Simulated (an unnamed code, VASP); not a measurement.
# Two plane-wave programs on Zn

```
Zn
1.0
     2.73938    0.00000    0.00000
    -1.36969    2.37237    0.00000
     0.00000    0.00000    5.09504
Zn
2
Direct
  0.66667 0.33333 0.75000
  0.33333 0.66667 0.25000
```

Change from the starting cell: volume scaled by 1.08.

Alike in both runs: functional r2SCANh; dispersion D3(BJ); k mesh 7 × 7 × 4; occupations gaussian, width 0.02 eV; no spin polarisation.

|  | VASP | unnamed code |
| --- | --- | --- |
| version | VASP 6.6.1 | unnamed code |
| potentials or method | VASP PAW PBE potentials, release 64 (Zn) | unnamed-code PAW earlier set |
| plane-wave cutoff (eV) | 520 | 800 |
| valence electrons in the cell | 24 | 40 |
| task | single point | projected density of states |

VASP gave:

* gap on the k mesh at the Fermi level (eV): none
* pressure (GPa): -10.6
* traceless stress, the component that is largest in VASP (GPa): 2.99

**Question.** What did the unnamed code give for the same quantities?

**Answer.** gap on the k mesh at the Fermi level (eV): none; pressure (GPa): -10.7; traceless stress, the component that is largest in VASP (GPa): 3.04.

VASP's potentials were made for PBE, not for r2SCANh. A gap of «none» marks a metal or a gap that the smearing closes. VASP's potentials hold 24 valence electrons a cell and the unnamed code's 40, so a difference there can come from the potentials and not from the codes.

The k mesh is coarse, so the values compare programs but aren't converged.

Time and hardware:

- unnamed code: 127 s of wall time on 1 thread of an Arm Neoverse V1, started by `dft run input.yaml --threads 1 --pin off --max-ram 2560MiB --backend cpu --events-out ev --progress --plain --runs-dir out`.

Each run was timed once on a host shared with other jobs, which can slow it. A time includes anything else that the run computed. The unnamed code was a development build. These times show the scale of the cost.
